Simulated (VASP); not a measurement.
# Li2S: single point with PBE

The system is Li2S.

```xyz
24
Lattice="0.0000 5.6906 5.6906 5.6906 0.0000 5.6906 5.6906 5.6906 0.0000" Properties=species:S:1:pos:R:3 pbc="T T T"
S     0.0527    0.0558   -0.0006
S     2.8441    3.0418    0.0375
S     2.9168    0.0800    2.8141
S     5.7286    2.8029    2.9044
S    -0.0816    2.8343    2.8733
S     2.7547    5.7264    2.8469
S     2.7875    2.8208    5.6806
S     5.6856    5.5996    5.7465
Li    1.5346    1.0659    1.1098
Li    4.5089    4.2429    4.4008
Li    4.5620    4.3712    1.4974
Li    6.6053    7.1273    4.0928
Li    4.1056    1.5295    4.4521
Li    6.8391    4.1567    7.0340
Li    7.3036    4.1149    4.1748
Li   10.0007    7.2885    6.9203
Li    1.3868    4.2427    4.4352
Li    4.3184    7.0965    7.1008
Li    4.1837    6.8460    4.2080
Li    7.3243    9.8852    7.0245
Li    4.1711    3.8627    7.1441
Li    7.1264    7.1853    9.7683
Li    7.2090    7.0704    7.1492
Li   10.2107   10.0434    9.8889
```

```json
{
  "Program": "VASP 6.6.1",
  "Task": "single point",
  "Functional": "PBE",
  "Potentials or basis": "VASP PAW PBE potentials, release 64 (S, Li_sv)",
  "Cutoff": "520 eV",
  "k mesh": "2 × 2 × 2",
  "Occupations": "fermi-dirac, width 0.086 eV",
  "Spin": "no spin polarisation",
  "Dipole correction": "no",
  "Further INCAR settings": "LREAL = Auto; ALGO = Normal; EDIFF = 1e-07; NBANDS = 66"
}
```

```yaml
Largest_force: 1.830 eV/Å
Band_gap_on_the_k_mesh: 2.69 eV
```

Forces in eV/Å, atoms in the order of the input:
```
S   -0.578 -0.419 -0.512
S    0.495 -1.010  0.014
S   -0.346 -0.535 -0.031
S   -0.118  0.420 -0.454
S   -0.284  0.128 -0.555
S    0.488 -0.625 -0.054
S   -0.167  0.001 -0.174
S   -0.233  0.617 -0.336
Li   0.936  1.226  0.817
Li  -0.549 -0.218 -0.417
Li  -0.782 -0.163  0.029
Li   1.423 -0.953  0.645
Li   0.324 -0.588 -1.024
Li   0.867 -0.076  0.301
Li  -0.077  0.636 -0.040
Li   0.105 -0.968  0.703
Li   0.331  0.172 -0.737
Li  -0.106  0.143  0.027
Li  -0.240  0.665  0.315
Li  -0.509  0.299  0.688
Li   0.061  1.489  0.263
Li   0.162 -0.200  0.602
Li  -0.339 -0.113 -0.266
Li  -0.863  0.070  0.196
```

Levels at points of the mesh, in eV from the valence-band top:
```csv
k point,band 46,band 47,band 48,band 49,band 50,band 51
"(0.00, 0.00, 0.00)",-0.23,-0.11,0.00,2.69,3.08,3.19
"(0.50, 0.00, 0.00)",-0.51,-0.42,-0.25,3.99,4.35,4.46
"(0.00, 0.50, 0.00)",-0.42,-0.34,-0.19,4.16,4.27,4.36
"(0.00, 0.00, 0.50)",-0.60,-0.40,-0.13,3.98,4.26,4.29
"(0.50, 0.50, 0.50)",-0.57,-0.36,-0.13,4.02,4.27,4.35
"(0.50, 0.50, 0.00)",-0.65,-0.61,-0.50,4.16,4.45,4.82
"(0.00, 0.50, 0.50)",-0.91,-0.44,-0.30,4.21,4.46,4.77
"(0.50, 0.00, 0.50)",-0.67,-0.52,-0.45,4.21,4.45,4.85
```

It took 3.5 min on 1 thread of Intel(R) Xeon(R) 6975P-C (Granite Rapids) (shared host), peak memory 0.5 GiB.

Caveat: the k points lie up to 0.48 Å⁻¹ apart; the atoms stand as in a frame of molecular dynamics; the structure was generated, so it needn't be the stable form of Li2S; forces of over 1 eV/Å act on the atoms, so gaps and moduli don't describe the material at rest.
